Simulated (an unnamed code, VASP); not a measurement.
Two plane-wave programs on WSe2

```xyz
3
Lattice="3.2605 0.0000 0.0000 -1.6302 2.8236 0.0000 0.0000 0.0000 24.4800" Properties=species:S:1:pos:R:3 pbc="T T T"
Se    1.6302    0.9412    7.5543
Se    1.6302    0.9412   10.8798
W     0.0000    1.8824    9.2149
```

Alike in both runs: task single point; functional LDA; k mesh 12 × 12 × 1; occupations gaussian, width 0.04 eV; no spin polarisation.

|  | VASP | unnamed code |
| --- | --- | --- |
| version | VASP 6.6.1 | unnamed code |
| potentials or method | VASP PAW LDA potentials, release 64 (Se, W_sv), cutoff 400 eV | scalar-relativistic, plane waves, PAW |
| valence electrons in the cell | 26 | 46 |

The unnamed code gave:

```
gap on the k mesh at the Fermi level (eV) : 1.70
least direct gap on the mesh (eV)         : 1.70
rms of the force components (eV/Å)        : 0.036
```

Problem. What did VASP give for the same quantities?

Solution. gap on the k mesh at the Fermi level (eV): 1.70; least direct gap on the mesh (eV): 1.70; rms of the force components (eV/Å): 0.035.

The unnamed code warns that its potentials were made for another functional, while VASP's fit it. LDA's correlation is that of Perdew and Zunger in VASP and of Perdew and Wang (1992) in the unnamed code. VASP's potentials hold 26 valence electrons a cell and the unnamed code's 46, so a difference there can come from the potentials and not from the codes.

Spin-orbit coupling is off throughout.

Cost of the runs:

- unnamed code: 5 s of wall time on 2 threads of an Intel Xeon Platinum 8559C (Emerald Rapids), started by `dft run input.yaml --threads 2 --pin off --max-ram 5120MiB --backend cpu --events-out ev --progress --plain --runs-dir out`.

Each time is that of a single run on a host shared with other jobs, which can slow it. A time includes anything else that the run computed. The unnamed code was a development build.
